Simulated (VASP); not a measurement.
Write the native input for VASP 6.6.1 that does the following.

| Item | Value |
| --- | --- |
| Task | single point |
| Functional | PBE |
| Dispersion | D3(BJ) |
| Potentials or basis | VASP PAW PBE potentials, release 64 (O, Sn_d, N) |
| Cutoff | 520 eV |
| k mesh | 3 × 2 × 1 |
| Occupations | gaussian, width 0.05 eV |
| Spin | no spin polarisation |
| Dipole correction | yes |
| Further INCAR settings | LREAL = Auto; ALGO = Normal; EDIFF = 1e-07; NBANDS = 128 |

The structure of Sn4NO8 lies in POSCAR:

```
Sn4NO8
1.0
    6.4600897544      0.0000000000      0.0000000000
    0.0000000000      6.7788694381      0.0000000000
    0.0000000000      0.0000000000     24.0167812915
O Sn N
16 8 2
Direct
    0.0000000000      0.0000000000      0.3331004227
    0.5000000000      0.0000000000      0.3331004227
    0.2500000000      0.3062105638      0.3877985636
    0.7500000000      0.3062105638      0.3877985636
    0.2500000000      0.6937894362      0.3877985636
    0.7500000000      0.6937894362      0.3877985636
    0.0000000000      0.0000000000      0.4424967045
    0.5000000000      0.0000000000      0.4424967045
    0.0000033013      0.4999487612      0.4737691885
    0.5000067658      0.4997736494      0.4736913811
    0.2506768952      0.8138322920      0.5367998627
    0.7493063573      0.8138374579      0.5367667575
    0.2507017042      0.1860441383      0.5366830062
    0.7493362432      0.1860267458      0.5367275496
   -0.0000188746      0.4999303286      0.5848392993
    0.4999950225      0.4997697892      0.5849032212
    0.0000000000      0.5000000000      0.3877985636
    0.5000000000      0.5000000000      0.3877985636
    0.2500000000      0.0000000000      0.3877985636
    0.7500000000      0.0000000000      0.3877985636
    0.0000160087     -0.0000595740      0.5265516202
    0.5000122863     -0.0000749942      0.5256143238
    0.2502574694      0.4999123481      0.5352979781
    0.7497276156      0.4999309328      0.5352827962
   -0.0003706934      0.9998861005      0.6390191009
   -0.0006670688      0.9985702352      0.6848447481
```

The input as run:

INCAR

```
ALGO = Normal ; DIPOL = 0.5 0.5 0.476
EDIFF = 1E-7 ; ENCUT = 520
GGA = PE ; IDIPOL = 3
ISIF = 2 ; ISMEAR = 0
IVDW = 12 ; LASPH = T
LCHARG = F ; LDIPOL = T
LREAL = Auto ; LWAVE = F
NBANDS = 128 ; NELM = 100
PREC = Accurate ; SIGMA = 0.05
```

KPOINTS

```
k-points
0
Gamma
  3 2 1
```

Potentials or basis: VASP PAW PBE potentials, release 64 (O, Sn_d, N).

Run with:

```bash
$ cat potpaw_PBE.64/O/POTCAR potpaw_PBE.64/Sn_d/POTCAR potpaw_PBE.64/N/POTCAR > POTCAR
$ mpirun -np 1 vasp_std > vasp.out
```

It gave:

```json
{
  "Largest force": "3.174 eV/Å",
  "Band gap on the k mesh": "0.47 eV (least direct gap 0.48 eV)",
  "Dispersion energy per atom": "-0.143 eV"
}
```

Caveat: the k points lie up to 0.46 Å⁻¹ apart; the standard files for N, O and F lose accuracy on very short bonds; spin-orbit coupling is left out, which moves the levels of the heavy elements.

Run time: 28 min on 1 thread of AMD EPYC (Zen 3), with other jobs on the host, peak memory 1 GiB.
